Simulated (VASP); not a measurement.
# PbSeS in VASP: notebook

Aim: see how the results for PbSeS move with the level of theory and the settings. Levels: PBE, r2SCAN. Tasks: single point.

Program: VASP 6.6.1. These are calculated values, not measurements. Logs are shortened: lines on timing, memory, paths and dates and some standing lists are left out, and cuts for length are marked.

### Step 1. The cell of the first run

The cell holds a slab with vacuum, 3 atoms: a = 3.802 Å, b = 3.802 Å, c = 30.603 Å, α = 90.00°, β = 90.00°, γ = 120.00°.

### Step 2. Single point, PBE

File INCAR:

```
PREC = Accurate
ENCUT = 520
EDIFF = 1E-6
ISMEAR = -1
SIGMA = 0.02
LREAL = False
LASPH = True
NELM = 60
ALGO = Normal
ISIF = 2
LWAVE = False
LCHARG = False
LDIPOL = True
IDIPOL = 3
DIPOL = 0.5 0.5 0.294
GGA = PE
NBANDS = 20
```

File KPOINTS:

```
Automatic mesh
0
Gamma
  12 12 1
```

File POSCAR:

```
PbSeS
1.0
    3.8024348022      0.0000000000      0.0000000000
   -1.9012174011      3.2930051350      0.0000000000
    0.0000000000      0.0000000000     30.6034323592
Pb S Se
1 1 1
Direct
    0.3333333333      0.6666666667      0.2963727752
    0.6666666667      0.3333333333      0.3494938707
    0.6666666667      0.3333333333      0.2363873341
```

Potentials or basis: VASP PAW PBE potentials, release 64 (Pb_d, S, Se).

On the command line:

```
$ cat potpaw_PBE.64/Pb_d/POTCAR potpaw_PBE.64/S/POTCAR potpaw_PBE.64/Se/POTCAR > POTCAR
$ mpirun -np 1 vasp_std > vasp.out
```

OUTCAR:

```text
PREC = Accurate
   ENCUT = 520
   EDIFF = 1E-6
   ISMEAR = -1
   LREAL = False
   LASPH = True
   NELM = 60
   ISIF = 2
   GGA = PE

 ion  position               nearest neighbor table
   1  0.333  0.667  0.296-   2 2.73   2 2.73   2 2.73   3 2.86   3 2.86   3 2.86
   2  0.667  0.333  0.349-   1 2.73   1 2.73   1 2.73
   3  0.667  0.333  0.236-   1 2.86   1 2.86   1 2.86

  LATTYP: Found a hexagonal cell.
 ALAT       =     3.8024348022
 C/A-ratio  =     8.0483779344

  Lattice vectors:

 A1 = (   3.8024348022,   0.0000000000,   0.0000000000)
 A2 = (  -1.9012174011,   3.2930051350,   0.0000000000)
 A3 = (   0.0000000000,   0.0000000000,  30.6034323592)

Analysis of symmetry for initial positions (statically):
=====================================================================
 Subroutine PRICEL returns:
 Original cell was already a primitive cell.

 Routine SETGRP: Setting up the symmetry group for a
 hexagonal supercell.

 Subroutine GETGRP returns: Found  6 space group operations
 (whereof  6 operations were pure point group operations)
 out of a pool of 24 trial point group operations.

The static configuration has the point symmetry C_3v.

Analysis of symmetry for dynamics (positions and initial velocities):
=====================================================================
 Subroutine PRICEL returns:
 Original cell was already a primitive cell.

 Routine SETGRP: Setting up the symmetry group for a
 hexagonal supercell.

 Subroutine GETGRP returns: Found  6 space group operations
 (whereof  6 operations were pure point group operations)
 out of a pool of 24 trial point group operations.

The dynamic configuration has the point symmetry C_3v.

 Subroutine INISYM returns: Found  6 space group operations
 (whereof  6 operations are pure point group operations),
 and found     1 'primitive' translations

----------------------------------------------------------------------------------------

                                     Primitive cell

  volume of cell :     383.1990

  direct lattice vectors                    reciprocal lattice vectors
     3.802434802  0.000000000  0.000000000     0.262989388  0.151836994  0.000000000
    -1.901217401  3.293005135  0.000000000     0.000000000  0.303673987  0.000000000
     0.000000000  0.000000000 30.603432359     0.000000000  0.000000000  0.032676073

  length of vectors
     3.802434802  3.802434802 30.603432359     0.303673987  0.303673987  0.032676073

  position of ions in fractional coordinates (direct lattice)
     0.333333333  0.666666667  0.296372775
     0.666666667  0.333333333  0.349493871
     0.666666667  0.333333333  0.236387334

  ion indices of the primitive-cell ions
   primitive index   ion index
                 1           1
                 2           2
                 3           3

----------------------------------------------------------------------------------------

 KPOINTS: Automatic mesh

Automatic generation of k-mesh.
 Grid dimensions read from file:
 generate k-points for:   12   12    1

 Generating k-lattice:

  Cartesian coordinates                     Fractional coordinates (reciprocal lattice)
     0.021915782  0.012653083  0.000000000     0.083333333  0.000000000  0.000000000
     0.000000000  0.025306166  0.000000000     0.000000000  0.083333333  0.000000000
     0.000000000  0.000000000  0.032676073     0.000000000  0.000000000  1.000000000

  Length of vectors
     0.025306166  0.025306166  0.032676073

  Shift w.r.t. Gamma in fractional coordinates (k-lattice)
     0.000000000  0.000000000  0.000000000

 Subroutine IBZKPT returns following result:
 ===========================================

 Found     19 irreducible k-points:

 Following reciprocal coordinates:
            Coordinates               Weight
  0.000000  0.000000  0.000000      1.000000
  0.083333 -0.000000  0.000000      6.000000
  0.166667  0.000000  0.000000      6.000000
  0.250000  0.000000  0.000000      6.000000
  0.333333 -0.000000  0.000000      6.000000
  0.416667  0.000000  0.000000      6.000000
[... 11 lines left out ...]
  0.333333  0.250000  0.000000     12.000000
  0.333333  0.333333  0.000000      2.000000
   k-points           NKPTS =     19   k-points in BZ     NKDIM =     19   number of bands    NBANDS=     20
   number of dos      NEDOS =    301   number of ions     NIONS =      3
   total plane-waves  NPLWV = 188160
   dimension x,y,z NGX =    28 NGY =   28 NGZ =  240
   dimension x,y,z NGXF=    56 NGYF=   56 NGZF=  480
   ions per type =               1   1   1
   NGX,Y,Z   is equivalent  to a cutoff of  12.24, 12.24, 13.04 a.u.
   NGXF,Y,Z  is equivalent  to a cutoff of  24.48, 24.48, 26.07 a.u.
 SYSTEM =  unknown system
   PREC   = accura    normal or accurate (medium, high low for compatibility)
   ISTART =      0    job   : 0-new  1-cont  2-samecut
   ICHARG =      2    charge: 1-file 2-atom 10-const
   ISPIN  =      1    spin polarized calculation?
   LNONCOLLINEAR =      F non collinear calculations
   LSORBIT =      F    spin-orbit coupling
   LASPH  =      T    aspherical Exc in radial PAW
   ENCUT  =  520.0 eV  38.22 Ry    6.18 a.u.   7.07  7.07 56.90*2*pi/ulx,y,z
   NELM   =     60;   NELMIN=  2; NELMDL= -5     # of ELM steps
   EDIFF  = 0.1E-05   stopping-criterion for ELM
   LREAL  =      F    real-space projection
   EDIFFG = 0.1E-04   stopping-criterion for IOM
   NSW    =      0    number of steps for IOM
   IBRION =     -1    ionic relax: 0-MD 1-quasi-New 2-CG
   NFREE  =      0    steps in history (QN), initial steepest desc. (CG)
   ISIF   =      2    stress and relaxation
   ISYM   =      2    0-nonsym 1-usesym 2-fastsym
   POTIM  = 0.5000    time-step for ionic-motion
   TEBEG  =    0.0;   TEEND  =   0.0 temperature during run
   PSTRESS=    0.0 pullay stress
   NELECT =      26.0000    total number of electrons
   NUPDOWN=      -1.0000    fix difference up-down
   EMIN   =  10.00;   EMAX   =-10.00  energy-range for DOS
   EFERMI =   0.00;   METHOD = LEGACY
   ISMEAR =    -1;   SIGMA  =   0.02  broadening in eV -4-tet -1-fermi 0-gaus
   EFERMI_NEDOS =   21; number of points for ismear=-14 and -15
   IALGO  =     38    algorithm
   IMIX   =      4    mixing-type and parameters
     AMIX     =   0.40;   BMIX     =  1.00
     AMIX_MAG =   1.60;   BMIX_MAG =  1.00
  volume/ion in A,a.u.               =     127.73       861.98
  Fermi-wavevector in a.u.,A,eV,Ry     =   0.667715  1.261799  6.066068  0.445843
  Thomas-Fermi vector in A             =   1.742406
   LORBIT       =      0    0 simple, 1 ext, 2 COOP (PROOUT), +10 PAW based schemes
   GGA     = PE    functional components
   LHFCALC =     F    Hartree Fock is set to
   AEXX    =    0.0000 exact exchange contribution
   IVDW    =     0    specifies the selected vdW correction
   LEPSILON=     F    determine dielectric tensor
   LRPA    =     F    only Hartree local field effects (RPA)
 non-spin polarized calculation
  energy-cutoff  :      520.00
  volume of cell :      383.20
 maximum number of plane-waves:     10359
   NGX = 15   NGY = 15   NGZ =113

 dipolmoment           0.000000      0.000000     -0.021405 electrons x Angstroem

 number of electron      26.0000002 magnetization

 dipolmoment           0.000000      0.000000      0.026190 electrons x Angstroem

 Free energy of the ion-electron system (eV)
  ---------------------------------------------------
  ext. energy  EPLUGINS =         0.00000000
  ---------------------------------------------------
  free energy    TOTEN  =       -10.49945259 eV

  energy without entropy =      -10.49700197  energy(sigma->0) =      -10.49822728

 E-fermi :  -4.0398     XC(G=0):  -2.3149

 val. band max:       -4.0805349274   @ k =   0.0833   0.0833   0.0000
 cond. band min:      -3.9833045320   @ k =   0.4167   0.0833   0.0000
 fundamental gap:      0.0972303953
 Fermi energy:        -4.0398101106

 k-point     1 :       0.0000    0.0000    0.0000
  band No.  band energies     occupation
      1     -20.7427      2.00000
      2     -20.7427      2.00000
      3     -20.6596      2.00000
      4     -20.6156      2.00000
      5     -20.6156      2.00000
      6     -17.5645      2.00000
[... 12 lines left out ...]
     19       1.9267      0.00000
     20       2.0819      0.00000

 k-point     2 :       0.0833   -0.0000    0.0000
  band No.  band energies     occupation
      1     -20.7479      2.00000
      2     -20.7338      2.00000
      3     -20.6539      2.00000
      4     -20.6278      2.00000
      5     -20.6172      2.00000
      6     -17.4918      2.00000
[... 12 lines left out ...]
     19       2.0156      0.00000
     20       2.1763      0.00000

 k-point     3 :       0.1667    0.0000    0.0000
  band No.  band energies     occupation
      1     -20.7629      2.00000
      2     -20.7094      2.00000
      3     -20.6617      2.00000
      4     -20.6362      2.00000
      5     -20.6216      2.00000
      6     -17.2800      2.00000
[... 12 lines left out ...]
     19       2.2413      0.00000
     20       2.4491      0.00000

 k-point     4 :       0.2500    0.0000    0.0000
  band No.  band energies     occupation
      1     -20.7842      2.00000
      2     -20.7040      2.00000
      3     -20.6758      2.00000
      4     -20.6276      2.00000
      5     -20.6136      2.00000
      6     -16.9518      2.00000
[... 314 lines left out ...]
 k-point    18 :       0.3333    0.2500    0.0000
  band No.  band energies     occupation
      1     -20.7849      2.00000
      2     -20.7543      2.00000
      3     -20.6697      2.00000
      4     -20.6539      2.00000
      5     -20.5704      2.00000
      6     -15.8878      2.00000
[... 12 lines left out ...]
     19       4.2292      0.00000
     20       4.7462      0.00000

 k-point    19 :       0.3333    0.3333    0.0000
  band No.  band energies     occupation
      1     -20.7814      2.00000
      2     -20.7438      2.00000
      3     -20.6762      2.00000
      4     -20.6626      2.00000
      5     -20.5711      2.00000
      6     -15.8125      2.00000
[... 12 lines left out ...]
     19       4.5967      0.00000
     20       4.7342      0.00000

------------------------ aborting loop because EDIFF is reached ----------------------------------------

 vacuum level on the upper side and lower side of the slab       (xc-potential included)         0.180        -0.192

  FORCE on cell =-STRESS in cart. coord.  units (eV):
  Direction    XX          YY          ZZ          XY          YZ          ZX
  --------------------------------------------------------------------------------------
  -------------------------------------------------------------------------------------
  Total        0.7012355      0.7012355      0.9587530     -0.0000000     -0.0000000      0.0000000
  in kB        2.9319068      2.9319068      4.0086024     -0.0000000     -0.0000000      0.0000000
  external PRESSURE =       3.2908053 kB  Pullay stress =       0.0000000 kB

 VOLUME and BASIS-vectors are now :
 -----------------------------------------------------------------------------
  energy-cutoff  :      520.00
  volume of cell :      383.20
      direct lattice vectors                 reciprocal lattice vectors
     3.802434802  0.000000000  0.000000000     0.262989388  0.151836994  0.000000000
    -1.901217401  3.293005135  0.000000000     0.000000000  0.303673987  0.000000000
     0.000000000  0.000000000 30.603432359     0.000000000  0.000000000  0.032676073

 POSITION                                       TOTAL-FORCE (eV/Angst)
 -----------------------------------------------------------------------------------
     -0.00000      2.19534      9.07002        -0.000000      0.000000      0.143434
      1.90122      1.09767     10.69571         0.000000     -0.000000      0.207905
      1.90122      1.09767      7.23426        -0.000000     -0.000000     -0.351339
 -----------------------------------------------------------------------------------
    total drift:                                0.000000     -0.000000     -0.000326

  FREE ENERGIE OF THE ION-ELECTRON SYSTEM (eV)
  ---------------------------------------------------
  free  energy   TOTEN  =       -10.4994525921 eV

  energy  without entropy=      -10.4970019705  energy(sigma->0) =      -10.49822728

 vacuum level on the upper side and lower side of the slab         2.274         1.896
```

Run time: 3.4 min. Hardware: 1 thread of Intel Xeon Platinum 8488C (Sapphire Rapids), shared host; peak memory 0.56 GiB.

Results:

```
Free energy            : -10.4995 eV
Largest force          : 0.351 eV/Å
Band gap on the k mesh : zero (bands 13 and 14 overlap by 0.31 eV)
```

Forces on the atoms (eV/Å):
```
Pb   0.000  0.000  0.143
S    0.000  0.000  0.208
Se   0.000  0.000 -0.351
```

Levels at points of the mesh, in eV from the Fermi level:
```
           k point  band 11  band 12  band 13  band 14  band 15  band 16
(0.00, 0.00, 0.00)    -0.77     0.14     0.14     0.16     3.95     4.89
(0.50, 0.00, 0.00)    -2.01    -0.46    -0.38    -0.17     2.91     4.57
```

Caveat: spin-orbit coupling is left out, which moves the levels of the heavy elements.

### Step 3. Single point, r2SCAN

POSCAR is that of step 2.

File INCAR.step1:

```
SYSTEM = PbSeS
PREC = Accurate
ENCUT = 520
ISMEAR = -1
SIGMA = 0.02
LREAL = .False.
LASPH = .True.
NELM = 60
LDIPOL = .True.
IDIPOL = 3
DIPOL = 0.5 0.5 0.294
NBANDS = 20
GGA = PE
ALGO = Normal
EDIFF = 1E-4
LWAVE = .True.
LCHARG = .False.
```

File INCAR.step2:

```
SYSTEM = PbSeS
PREC = Accurate
ENCUT = 520
EDIFF = 1E-7
ISMEAR = -1
SIGMA = 0.02
LREAL = .False.
LASPH = .True.
NELM = 60
ALGO = Normal
ISIF = 2
LWAVE = .False.
LCHARG = .False.
LDIPOL = .True.
IDIPOL = 3
DIPOL = 0.5 0.5 0.294
METAGGA = R2SCAN
LMIXTAU = .True.
NBANDS = 20
ISTART = 1
```

File KPOINTS:

```
Automatic mesh
0
Gamma
  12 12 1
  0 0 0
```

Potentials or basis: VASP PAW PBE potentials, release 64 (Pb_d, S, Se).

On the command line:

```
$ cat potpaw_PBE.64/Pb_d/POTCAR potpaw_PBE.64/S/POTCAR potpaw_PBE.64/Se/POTCAR > POTCAR
$ cp INCAR.step1 INCAR
$ mpirun -np 1 vasp_std > vasp.out
$ cp INCAR.step2 INCAR
$ mpirun -np 1 vasp_std > vasp.out
```

It took 13 min on 1 thread of Intel Xeon Platinum 8488C (Sapphire Rapids), shared host; peak memory 0.6 GiB.

It converged, with:

```yaml
Free_energy: -78.0799 eV
Largest_force: 0.021 eV/Å
Band_gap_on_the_k_mesh: zero (bands 13 and 14 overlap by 0.22 eV)
```

Forces in eV/Å, atoms in the order of the input:
```
Pb   0.000  0.000  0.011
S    0.000  0.000  0.010
Se   0.000  0.000 -0.021
```

Levels at points of the mesh, in eV from the Fermi level:
```
           k point  band 11  band 12  band 13  band 14  band 15  band 16
(0.00, 0.00, 0.00)    -0.91     0.08     0.08     0.24     4.45     5.16
(0.50, 0.00, 0.00)    -2.17    -0.55    -0.48    -0.14     3.18     4.94
```

Caveat: the PAW data sets were made with another functional, which shifts forces and pressure a little; spin-orbit coupling is left out, which moves the levels of the heavy elements.

The gap in the log of VASP goes by the Fermi energy; the results here count the filled bands.